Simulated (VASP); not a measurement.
# ErO (F-43m) in VASP: further runs

ErO is run at these levels: PBE+U; tasks: single point.

All numbers are computed with VASP 6.6.1; they aren't measurements. Logs are shortened: lines on timing, memory, paths and dates and some standing lists are left out, and cuts for length are marked.

**1. The cell of the first run**

It takes space group F-43m (No. 216, cubic). Conventional cell: a = 5.004 Å, b = 5.004 Å, c = 5.004 Å, α = 90.00°, β = 90.00°, γ = 90.00°. Within 2.9 Å of Er (site symmetry -43m) lie 4 O at 2.17 Å. O (site symmetry -43m) has 4 Er at 2.17 Å within 2.9 Å.

**2. Single point, PBE+U, collinear spin**

INCAR reads:

```
SYSTEM = ErO
ALGO = Normal
EDIFF = 1E-6
ENCUT = 600
GGA = PE
GGA_COMPAT = .FALSE.
ISIF = 2
ISMEAR = 0
ISPIN = 2
LASPH = .TRUE.
LCHARG = .FALSE.
LDAU = .TRUE.
LDAUJ = 0.5 0
LDAUL = 3 -1
LDAUPRINT = 1
LDAUTYPE = 1
LDAUU = 8 0
LMAXMIX = 6
LORBIT = 11
LREAL = .FALSE.
LWAVE = .FALSE.
MAGMOM = 3.06 -0.09
NBANDS = 25
NELM = 200
PREC = Accurate
SIGMA = 0.05
```

KPOINTS reads:

```
k-points
0
G
  7 7 7
  0 0 0
```

POSCAR reads:

```
ErO
1.0
    0.0000000000      2.5020698400      2.5020698400
    2.5020698400      0.0000000000      2.5020698400
    2.5020698400      2.5020698400      0.0000000000
Er O
1 1
Direct
    0.0000000000      0.0000000000      0.0000000000
    0.2500000000      0.2500000000      0.2500000000
```

Potentials or basis: VASP PAW PBE potentials, release 64 (Er, O).

Run with:

```bash
$ cat potpaw_PBE.64/Er/POTCAR potpaw_PBE.64/O/POTCAR > POTCAR
$ mpirun -np 1 vasp_std > vasp.out
```

OUTCAR:

```text
SYSTEM = ErO
   EDIFF = 1E-6
   ENCUT = 600
   GGA = PE
   ISIF = 2
   ISMEAR = 0
   ISPIN = 2
   LASPH = .TRUE.
   LORBIT = 11
   LREAL = .FALSE.
   NELM = 200
   PREC = Accurate

 ion  position               nearest neighbor table
   1  0.000  0.000  0.000-   2 2.17   2 2.17   2 2.17   2 2.17
   2  0.250  0.250  0.250-   1 2.17   1 2.17   1 2.17   1 2.17

  LATTYP: Found a face centered cubic cell.
 ALAT       =     5.0041396800

  Lattice vectors:

 A1 = (   0.0000000000,   2.5020698400,   2.5020698400)
 A2 = (   2.5020698400,   0.0000000000,   2.5020698400)
 A3 = (   2.5020698400,   2.5020698400,   0.0000000000)

Analysis of symmetry for initial positions (statically):
=====================================================================
 Subroutine PRICEL returns:
 Original cell was already a primitive cell.

 Routine SETGRP: Setting up the symmetry group for a
 face centered cubic supercell.

 Subroutine GETGRP returns: Found 24 space group operations
 (whereof 24 operations were pure point group operations)
 out of a pool of 48 trial point group operations.

The static configuration has the point symmetry T_d .

Analysis of symmetry for dynamics (positions and initial velocities):
=====================================================================
 Subroutine PRICEL returns:
 Original cell was already a primitive cell.

 Routine SETGRP: Setting up the symmetry group for a
 face centered cubic supercell.

 Subroutine GETGRP returns: Found 24 space group operations
 (whereof 24 operations were pure point group operations)
 out of a pool of 48 trial point group operations.

The dynamic configuration has the point symmetry T_d .

Analysis of structural, dynamic, and magnetic symmetry:
=====================================================================
 Subroutine PRICEL returns:
 Original cell was already a primitive cell.

 Routine SETGRP: Setting up the symmetry group for a
 face centered cubic supercell.

 Subroutine GETGRP returns: Found 24 space group operations
 (whereof 24 operations were pure point group operations)
 out of a pool of 48 trial point group operations.
[... 174 lines left out ...]
  o =  0.9988  v =  0.0001  0.0000 -0.0001 -0.0000 -0.7905  0.0074 -0.6124  0.0000  0.0000  0.0000  0.0000  0.0000  0.0000  0.0000      0.0000  0.0000  0.0000  0.0000  0.0000  0.0000  0.0000  0.0000  0.0000  0.0000  0.0000  0.0000  0.0000  0.0000
  o =  0.9988  v =  0.0001 -0.0000 -0.0001 -0.0000 -0.0058 -1.0000 -0.0045  0.0000  0.0000  0.0000  0.0000  0.0000  0.0000  0.0000      0.0000  0.0000  0.0000  0.0000  0.0000  0.0000  0.0000  0.0000  0.0000  0.0000  0.0000  0.0000  0.0000  0.0000
  o =  1.0025  v =  0.0000  1.0000 -0.0000  0.0000  0.0000 -0.0000  0.0000  0.0000  0.0000  0.0000  0.0000  0.0000  0.0000  0.0000      0.0000  0.0000  0.0000  0.0000  0.0000  0.0000  0.0000  0.0000  0.0000  0.0000  0.0000  0.0000  0.0000  0.0000
  o =  1.0030  v =  0.0000  0.0000  0.0000  0.0000  0.0000  0.0000  0.0000  0.0000 -1.0000 -0.0000 -0.0000 -0.0000 -0.0000  0.0000      0.0000  0.0000  0.0000  0.0000  0.0000  0.0000  0.0000  0.0000  0.0000  0.0000  0.0000  0.0000  0.0000  0.0000

 number of electron      27.9999995 magnetization       2.8206811

 Free energy of the ion-electron system (eV)
  ---------------------------------------------------
  ext. energy  EPLUGINS =         0.00000000
  ---------------------------------------------------
  free energy    TOTEN  =       -14.73101118 eV

  energy without entropy =      -14.72970648  energy(sigma->0) =      -14.73035883

 E-fermi :   5.0699     XC(G=0): -11.2811

 val. band max:        5.0088412903   @ k =  -0.4286   0.2857   0.1429
 cond. band min:       5.1037581410   @ k =   0.2857   0.0000   0.0000
 fundamental gap:      0.0949168506
 Fermi energy:         5.0698928881

 spin component 1

 k-point     1 :       0.0000    0.0000    0.0000
  band No.  band energies     occupation
      1     -46.4189      1.00000
      2     -20.0029      1.00000
      3     -20.0029      1.00000
      4     -20.0029      1.00000
      5     -15.7826      1.00000
      6      -4.8438      1.00000
[... 549 lines left out ...]
     24      17.8527      0.00000
     25      22.1309      0.00000
 Fermi energy:         5.0698928881

 spin component 2

 k-point     1 :       0.0000    0.0000    0.0000
  band No.  band energies     occupation
      1     -45.1087      1.00000
      2     -19.0890      1.00000
      3     -19.0889      1.00000
      4     -19.0889      1.00000
      5     -15.8070      1.00000
      6      -3.2707      1.00000
[... 549 lines left out ...]
     24      18.1332      0.00000
     25      22.3244      0.00000

------------------------ aborting loop because EDIFF is reached ----------------------------------------

  FORCE on cell =-STRESS in cart. coord.  units (eV):
  Direction    XX          YY          ZZ          XY          YZ          ZX
  --------------------------------------------------------------------------------------
  -------------------------------------------------------------------------------------
  Total        3.6789132      3.6789132      3.6789132      0.0000000      0.0000000     -0.0000000
  in kB      188.1489680    188.1489680    188.1489680      0.0000000      0.0000000     -0.0000000
  external PRESSURE =     188.1489680 kB  Pullay stress =       0.0000000 kB

 VOLUME and BASIS-vectors are now :
 -----------------------------------------------------------------------------
  energy-cutoff  :      600.00
  volume of cell :       31.33
      direct lattice vectors                 reciprocal lattice vectors
     0.000000000  2.502069840  2.502069840    -0.199834550  0.199834550  0.199834550
     2.502069840  0.000000000  2.502069840     0.199834550 -0.199834550  0.199834550
     2.502069840  2.502069840  0.000000000     0.199834550  0.199834550 -0.199834550

 POSITION                                       TOTAL-FORCE (eV/Angst)
 -----------------------------------------------------------------------------------
      0.00000      0.00000      0.00000         0.000000     -0.000000      0.000000
      1.25103      1.25103      1.25103        -0.000000      0.000000     -0.000000
 -----------------------------------------------------------------------------------
    total drift:                               -0.000001     -0.000001     -0.000000

  FREE ENERGIE OF THE ION-ELECTRON SYSTEM (eV)
  ---------------------------------------------------
  free  energy   TOTEN  =       -14.7310111818 eV

  energy  without entropy=      -14.7297064788  energy(sigma->0) =      -14.73035883

 total charge

# of ion       s       p       d       f       tot
--------------------------------------------------
    1        2.091   5.856   0.686  10.992  19.625
    2        1.572   3.505   0.000   0.000   5.077
--------------------------------------------------
tot          3.663   9.361   0.686  10.992  24.702

 magnetization (x)

# of ion       s       p       d       f       tot
--------------------------------------------------
    1        0.000  -0.034  -0.010   2.977   2.934
    2       -0.002  -0.022   0.000   0.000  -0.024
--------------------------------------------------
tot         -0.001  -0.056  -0.010   2.977   2.910
```

OSZICAR:

```text
N       E                     dE             d eps       ncg     rms          rms(c)
DAV:   1     0.215315737756E+03    0.21532E+03   -0.11041E+04  3241   0.780E+03
DAV:   2     0.232926017780E+02   -0.19202E+03   -0.16884E+03  2807   0.811E+02
DAV:   3    -0.622465582879E+01   -0.29517E+02   -0.28341E+02  2820   0.157E+02
[... 23 lines left out ...]
DAV:  27    -0.147310050918E+02   -0.27734E-04   -0.24195E-04  3605   0.503E-01    0.380E-01
DAV:  28    -0.147310052610E+02   -0.16920E-06   -0.52950E-05  3700   0.139E-01    0.443E-01
DAV:  29    -0.147310119035E+02   -0.66425E-05   -0.12878E-05  2809   0.791E-02    0.176E-01
DAV:  30    -0.147310106381E+02    0.12653E-05   -0.17239E-06  1294   0.771E-02    0.810E-02
DAV:  31    -0.147310111818E+02   -0.54363E-06   -0.58860E-07  1287   0.322E-02
   1 F= -.14731011E+02 E0= -.14730359E+02  d E =-.130470E-02  mag=     2.8217
```

stdout:

```text
POSCAR found type information on POSCAR ErO
 POSCAR found :  2 types and       2 ions
 scaLAPACK will be used
 LDA part: xc-table for (Slater+PW92), standard interpolation
 POSCAR, INCAR and KPOINTS ok, starting setup
 FFT: planning ... GRIDC
 FFT: planning ... GRID_SOFT
 FFT: planning ... GRID
 WAVECAR not read
 entering main loop
```

Run time: 2.4 min. Hardware: 1 thread of Intel Xeon 8481C, shared host; peak memory 0.2 GiB.

What came out:

- Free energy: -14.7310 eV
- Pressure: 18.8 GPa
- Net moment: 2.82 μB per cell
- Site moments: Er +2.93; O -0.02 μB
- Valence electrons inside the program's atomic spheres: Er 19.62; O 5.08

Levels at points of the mesh, in eV from the Fermi level:
Spin up:
```csv
k point,band 11,band 12,band 13,band 14,band 15,band 16,band 17,band 18,band 19,band 20
"(0.00, 0.00, 0.00)",-8.71,-8.71,-6.67,-6.67,-6.67,-2.04,3.35,3.35,5.77,5.77
```
Spin down:
| k point | band 11 | band 12 | band 13 | band 14 | band 15 | band 16 |
| --- | --- | --- | --- | --- | --- | --- |
| (0.00, 0.00, 0.00) | -6.39 | -6.39 | -2.23 | 1.92 | 1.92 | 1.92 |

Eigenvalues of the final occupation matrices:
```tsv
site	spin	trace	eigenvalues
site 1 f	1	6.99	1.00 1.00 1.00 1.00 1.00 1.00 1.00
site 1 f	2	4.01	0.01 0.01 0.01 1.00 1.00 1.00 1.00
```

Caveat: the magnetic or orbital state may not be the lowest; the cell stands under pressure; spin-orbit coupling is left out, which moves the levels of the heavy elements.

**3. Single point, PBE+U, collinear spin**

INCAR reads:

```
PREC = Accurate ; ENCUT = 600
EDIFF = 1E-6 ; ISMEAR = 0
SIGMA = 0.05 ; LREAL = F
LASPH = T ; NELM = 200
ALGO = Normal ; ISIF = 2
LWAVE = F ; LCHARG = F
ISPIN = 2 ; MAGMOM = 3.06 -0.09
LORBIT = 11 ; LMAXMIX = 6
LDAU = T ; LDAUTYPE = 1
LDAUL = 3 -1 ; LDAUU = 8 0
LDAUJ = 0.5 0 ; LDAUPRINT = 1
GGA = PE ; NBANDS = 25
GGA_COMPAT = F
```

KPOINTS reads:

```
Automatic mesh
0
Gamma
  7 7 7
```

POSCAR is that of step 2.

Potentials or basis: VASP PAW PBE potentials, release 64 (Er, O).

Run with:

```bash
$ cat potpaw_PBE.64/Er/POTCAR potpaw_PBE.64/O/POTCAR > POTCAR
$ mpirun -np 1 vasp_std > vasp.out
```

Wall time 1.8 min (1 thread of Intel Xeon 8481C, shared host); peak memory 0.21 GiB.

The run converged. Its results:

```yaml
Free_energy: -14.7310 eV
Pressure: 18.8 GPa
Net_moment: 2.82 μB per cell
Site_moments: Er +2.93; O -0.02 μB
Valence_electrons_inside_the_program's_atomic_spheres: Er 19.62; O 5.08
```

Levels at points of the mesh, in eV from the Fermi level:
Spin up:
```csv
k point,band 11,band 12,band 13,band 14,band 15,band 16,band 17,band 18,band 19,band 20
"(0.00, 0.00, 0.00)",-8.71,-8.71,-6.67,-6.67,-6.67,-2.04,3.35,3.35,5.77,5.77
```
Spin down:
```
           k point  band 9  band 10  band 11  band 12  band 13  band 14  band 15  band 16  band 17  band 18
(0.00, 0.00, 0.00)   -7.75    -6.39    -6.39    -6.39    -2.23     1.92     1.92     1.92     3.60     3.60
```

Eigenvalues of the final occupation matrices:
| site | spin | trace | eigenvalues |
| --- | --- | --- | --- |
| site 1 f | 1 | 6.99 | 1.00 1.00 1.00 1.00 1.00 1.00 1.00 |
| site 1 f | 2 | 4.01 | 0.01 0.01 0.01 1.00 1.00 1.00 1.00 |

Caveat: the magnetic or orbital state may not be the lowest; the cell stands under pressure; spin-orbit coupling is left out, which moves the levels of the heavy elements.
